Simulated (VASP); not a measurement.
A run of VASP 6.6.1 is set up as follows.

The input INCAR:

```
SYSTEM = Ni
PREC = Accurate
ENCUT = 520
EDIFF = 1E-7
ISMEAR = -1
SIGMA = 0.1
LREAL = .False.
LASPH = .True.
NELM = 80
ALGO = Normal
ISIF = 2
LWAVE = .False.
LCHARG = .False.
NBANDS = 11
```

File KPOINTS:

```
regular mesh
0
Gamma
  16 16 16
  0 0 0
```

File POSCAR:

```
Ni
1.0
    0.0000000000      1.6755447568      1.6755447568
    1.6755447568      0.0000000000      1.6755447568
    1.6755447568      1.6755447568      0.0000000000
Ni
1
Direct
    0.0000000000      0.0000000000      0.0000000000
```

Potentials or basis: VASP PAW LDA potentials, release 64 (Ni).

Run with:

```bash
$ cat potpaw_LDA.64/Ni/POTCAR > POTCAR
$ mpirun -np 1 vasp_std > vasp.out
```

Estimate the pressure.

18.3 GPa.

Estimate the band gap on the k mesh.

zero (band 5 reaches 11.36 eV, above the bottom of band 6 at 10.16 eV).

Caveat: the run has no spin polarisation. Spin polarisation is off, so any magnetic state and its effect on volume and gap are missing.

Cost: the LDA single point behind this needed 14 s on one MPI rank of Intel Xeon Platinum 8259CL (Skylake/Cascade Lake). The host was shared with other jobs, which can slow a run.
